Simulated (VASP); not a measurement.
# InP (P1) in VASP: single point with PBEsol

Aim: the single point of InP with PBEsol.

Program: VASP 6.6.1. These are calculated values, not measurements. Logs are shortened: lines on timing, memory, paths and dates and some standing lists are left out, and cuts for length are marked.

### Step 1. The cell of the first run

The typed cell holds 16 atoms: a = 8.075 Å, b = 8.075 Å, c = 8.075 Å, α = 60.00°, β = 60.00°, γ = 60.00°.

### Step 2. Single point, PBEsol

INCAR

```
SYSTEM = InP
PREC = Accurate
ENCUT = 400
EDIFF = 1E-6
ISMEAR = -1
SIGMA = 0.05
LREAL = Auto
LASPH = .True.
NELM = 120
ALGO = Normal
ISIF = 2
LWAVE = .False.
LCHARG = .False.
GGA = PS
NBANDS = 86
GGA_COMPAT = .False.
ISYM = -1
```

KPOINTS

```
explicit points
4
Reciprocal
  0.25000000   0.25000000   0.25000000 2
  0.25000000   0.25000000   0.75000000 2
  0.25000000   0.75000000   0.25000000 2
  0.25000000   0.75000000   0.75000000 2
```

POSCAR

```
InP
1.0
    0.0000000000      5.7100000000     -5.7100000000
   -5.7100000000      0.0000000000     -5.7100000000
   -5.7100000000      5.7100000000      0.0000000000
In P
8 8
Direct
    0.4989452715      0.4954147986      0.0060135727
   -0.0065338879      0.5053608581     -0.0028007881
    0.5051035902      0.0069505254     -0.0095144483
    0.0133450088     -0.0058789842     -0.0088730298
    0.4960402802      0.4992618214      0.4984695271
   -0.0041083187      0.4954638354      0.5078655867
    0.5084742557      0.0003201401      0.4921838879
   -0.0026094571      0.0011539405      0.4954537653
    0.7423981611      0.7418415937      0.2603480736
    0.2429579685      0.7524089317      0.2538507881
    0.7567898424      0.2679189142      0.2153273205
    0.2566926445      0.2311896673      0.2656672504
    0.7495420315      0.7517064799      0.7538730298
    0.2501269702      0.7360781086      0.7556397548
    0.7482624343      0.2339659370      0.7579186515
    0.2542300350      0.2691929072      0.7455480736
```

Potentials or basis: VASP PAW PBE potentials, release 64 (In_d, P).

Launch:

```console
cat potpaw_PBE.64/In_d/POTCAR potpaw_PBE.64/P/POTCAR > POTCAR
mpirun -np 1 vasp_std > vasp.out
```

OUTCAR:

```text
SYSTEM = InP
   PREC = Accurate
   ENCUT = 400
   EDIFF = 1E-6
   ISMEAR = -1
   LREAL = Auto
   LASPH = .True.
   NELM = 120
   ISIF = 2
   GGA = PS
   ISYM = -1

 ion  position               nearest neighbor table
   1  0.499  0.495  0.006-  11 2.68  14 2.85  10 2.88  12 2.89  13 2.89  15 2.91   7 3.96   4 3.98
                             5 3.98   3 3.98   2 4.00   6 4.02
   2  0.993  0.505  0.997-  11 2.71  13 2.78  14 2.78  16 2.79   9 2.85  12 3.04   6 3.98   3 4.00
                             1 4.00   4 4.00
   3  0.505  0.007  0.990-  15 2.69  13 2.81  16 2.83  12 2.86   9 2.90  10 2.95   5 3.97   1 3.98
                             8 3.99   2 4.00   4 4.02
   4  0.013  0.994  0.991-  10 2.81  14 2.82  15 2.85  11 2.85  16 2.95   9 2.99   1 3.98   6 3.98
                             2 4.00   7 4.01   3 4.02
   5  0.496  0.499  0.498-  16 2.70   9 2.79  14 2.82  10 2.84  15 2.92  11 2.95   3 3.97   1 3.98
                             7 4.01   6 4.02
   6  0.996  0.495  0.508-  16 2.84   9 2.86  13 2.87  10 2.88  12 2.89  15 2.91   4 3.98   2 3.98
                             7 4.01   5 4.02   1 4.02
   7  0.508  0.000  0.492-  12 2.73   9 2.80  13 2.87  11 2.95  16 2.98  14 2.98   1 3.96   8 3.96
                             5 4.01   6 4.01   4 4.01
   8  0.997  0.001  0.495-  12 2.80  10 2.80  15 2.83  13 2.84  14 2.93  11 2.98   7 3.96   3 3.99

   9  0.742  0.742  0.260-   5 2.79   7 2.80   2 2.85   6 2.86   3 2.90   4 2.99
  10  0.243  0.752  0.254-   8 2.80   4 2.81   5 2.84   6 2.88   1 2.88   3 2.95
  11  0.757  0.268  0.215-   1 2.68   2 2.71   4 2.85   5 2.95   7 2.95   8 2.98
  12  0.257  0.231  0.266-   7 2.73   8 2.80   3 2.86   1 2.89   6 2.89   2 3.04
  13  0.750  0.752  0.754-   2 2.78   3 2.81   8 2.84   6 2.87   7 2.87   1 2.89
  14  0.250  0.736  0.756-   2 2.78   4 2.82   5 2.82   1 2.85   8 2.93   7 2.98
  15  0.748  0.234  0.758-   3 2.69   8 2.83   4 2.85   6 2.91   1 2.91   5 2.92
  16  0.254  0.269  0.746-   5 2.70   2 2.79   3 2.83   6 2.84   4 2.95   7 2.98

IMPORTANT INFORMATION: All symmetrisations will be switched off!
NOSYMM: (Re-)initialisation of all symmetry stuff for point group C_1.

----------------------------------------------------------------------------------------

                                     Primitive cell

  volume of cell :     372.3388

  direct lattice vectors                    reciprocal lattice vectors
     0.000000000  5.710000000 -5.710000000     0.087565674  0.087565674 -0.087565674
    -5.710000000  0.000000000 -5.710000000    -0.087565674 -0.087565674 -0.087565674
    -5.710000000  5.710000000  0.000000000    -0.087565674  0.087565674  0.087565674

  length of vectors
     8.075159441  8.075159441  8.075159441     0.151668197  0.151668197  0.151668197

  position of ions in fractional coordinates (direct lattice)
     0.498945271  0.495414799  0.006013573
     0.993466112  0.505360858  0.997199212
     0.505103590  0.006950525  0.990485552
     0.013345009  0.994121016  0.991126970
[... 77 lines left out ...]
   EMIN   =  10.00;   EMAX   =-10.00  energy-range for DOS
   EFERMI =   0.00;   METHOD = LEGACY
   ISMEAR =    -1;   SIGMA  =   0.05  broadening in eV -4-tet -1-fermi 0-gaus
   EFERMI_NEDOS =   21; number of points for ismear=-14 and -15
   IALGO  =     38    algorithm
   IMIX   =      4    mixing-type and parameters
     AMIX     =   0.40;   BMIX     =  1.00
     AMIX_MAG =   1.60;   BMIX_MAG =  1.00
  volume/ion in A,a.u.               =      23.27       157.04
  Fermi-wavevector in a.u.,A,eV,Ry     =   1.192750  2.253971 19.356375  1.422653
  Thomas-Fermi vector in A             =   2.328781
   LORBIT       =      0    0 simple, 1 ext, 2 COOP (PROOUT), +10 PAW based schemes
   GGA     = PS    functional components
   LHFCALC =     F    Hartree Fock is set to
   AEXX    =    0.0000 exact exchange contribution
   IVDW    =     0    specifies the selected vdW correction
   LEPSILON=     F    determine dielectric tensor
   LRPA    =     F    only Hartree local field effects (RPA)
 non-spin polarized calculation
  energy-cutoff  :      400.00
  volume of cell :      372.34
 maximum number of plane-waves:      6768
 NGX is ok and might be reduce to    54
   NGX = 27   NGY = 27   NGZ = 27

 number of electron     144.0000003 magnetization

 Free energy of the ion-electron system (eV)
  ---------------------------------------------------
  ext. energy  EPLUGINS =         0.00000000
  ---------------------------------------------------
  free energy    TOTEN  =       -69.17267681 eV

  energy without entropy =      -69.09995848  energy(sigma->0) =      -69.13631765

 E-fermi :   5.8954     XC(G=0): -10.1333

 val. band max:        5.7990866715   @ k =   0.2500   0.7500   0.7500
 cond. band min:       5.9285511750   @ k =   0.2500   0.2500   0.2500
 fundamental gap:      0.1294645035
 Fermi energy:         5.8953531904

 k-point     1 :       0.2500    0.2500    0.2500
  band No.  band energies     occupation
      1      -8.3919      2.00000
      2      -8.3821      2.00000
      3      -8.3780      2.00000
      4      -8.2570      2.00000
      5      -8.2497      2.00000
      6      -8.2464      2.00000
[... 337 lines left out ...]
     83       9.7507      0.00000
     84       9.8675      0.00000
 [bands above 84 left out]

------------------------ aborting loop because EDIFF is reached ----------------------------------------

  FORCE on cell =-STRESS in cart. coord.  units (eV):
  Direction    XX          YY          ZZ          XY          YZ          ZX
  --------------------------------------------------------------------------------------
  -------------------------------------------------------------------------------------
  Total      -19.0027965    -18.1822198    -18.0418722      0.0109161      0.2599739      0.2296741
  in kB      -81.7692059    -78.2382567    -77.6343399      0.0469720      1.1186699      0.9882897
  external PRESSURE =     -79.2139341 kB  Pullay stress =       0.0000000 kB

 VOLUME and BASIS-vectors are now :
 -----------------------------------------------------------------------------
  energy-cutoff  :      400.00
  volume of cell :      372.34
      direct lattice vectors                 reciprocal lattice vectors
     0.000000000  5.710000000 -5.710000000     0.087565674  0.087565674 -0.087565674
    -5.710000000  0.000000000 -5.710000000    -0.087565674 -0.087565674 -0.087565674
    -5.710000000  5.710000000  0.000000000    -0.087565674  0.087565674  0.087565674

 POSITION                                       TOTAL-FORCE (eV/Angst)
 -----------------------------------------------------------------------------------
     -2.86316      2.88332     -5.67780        -0.014834     -0.341937     -0.007153
     -8.57962     11.36670     -8.55830        -0.052890      0.116709     -0.183222
     -5.69536      8.53981     -2.92383        -0.119368      0.095487      0.378475
    -11.33577      5.73554     -5.75263        -0.035129     -0.021952      0.040953
     -5.69705      5.67865     -5.68318         0.080974      0.009853     -0.277888
     -5.72901      8.58645     -8.51564         0.070777     -0.087307     -0.101735
[... 8 lines left out ...]
     -5.66366      8.60029     -5.60852         0.125756      0.049007     -0.335767
     -5.79417      5.70873     -2.98874         0.288676     -0.068892      0.262724
 -----------------------------------------------------------------------------------
    total drift:                               -0.000377      0.001871     -0.003346

  FREE ENERGIE OF THE ION-ELECTRON SYSTEM (eV)
  ---------------------------------------------------
  free  energy   TOTEN  =       -69.1726768108 eV

  energy  without entropy=      -69.0999584849  energy(sigma->0) =      -69.13631765
```

stdout:

```text
POSCAR found type information on POSCAR InP
 POSCAR found :  2 types and      16 ions
 scaLAPACK will be used
 -----------------------------------------------------------------------------
|                                                                             |
|                                                                             |
|     You enforced a specific xc type in the INCAR file but a different       |
|     I HOPE YOU KNOW WHAT YOU ARE DOING!                                     |
|                                                                             |
 -----------------------------------------------------------------------------

 LDA part: xc-table for (Slater+PW92), standard interpolation
 POSCAR, INCAR and KPOINTS ok, starting setup
 FFT: planning ... GRIDC
 FFT: planning ... GRID_SOFT
 FFT: planning ... GRID
 WAVECAR not read
 entering main loop
```

Run time: 94 s. Hardware: 1 thread of AMD EPYC 9R45 (Zen 5), shared host; peak memory 0.35 GiB.

What came out:

```
Free energy            : -69.1727 eV
Pressure               : -7.9 GPa
Largest force          : 0.449 eV/Å
Band gap on the k mesh : zero (bands 72 and 73 overlap by 0.28 eV)
```

Forces on the atoms (eV/Å):
```
In  -0.015 -0.342 -0.007
In  -0.053  0.117 -0.183
In  -0.119  0.095  0.378
In  -0.035 -0.022  0.041
In   0.081  0.010 -0.278
In   0.071 -0.087 -0.102
In  -0.036  0.091  0.110
In  -0.037  0.061 -0.010
P    0.061  0.247  0.088
P    0.139 -0.243 -0.151
P   -0.108  0.376  0.220
P   -0.131 -0.124  0.032
P    0.071 -0.434 -0.072
P   -0.303  0.275  0.007
P    0.126  0.049 -0.336
P    0.289 -0.069  0.263
```

Levels at points of the mesh, in eV from the Fermi level:
```
           k point  band 67  band 68  band 69  band 70  band 71  band 72  band 73  band 74  band 75  band 76
(0.25, 0.25, 0.25)    -0.93    -0.84    -0.45    -0.42    -0.35    -0.26    -0.23     0.03     0.06     1.33
```

Caveat: the cell stands under tension; the atoms stand as in a frame of molecular dynamics; semilocal functionals underestimate gaps, so a narrow gap can read as zero; the PAW data sets were made with another functional, which shifts forces and pressure a little; spin-orbit coupling is left out, which moves the levels of the heavy elements.
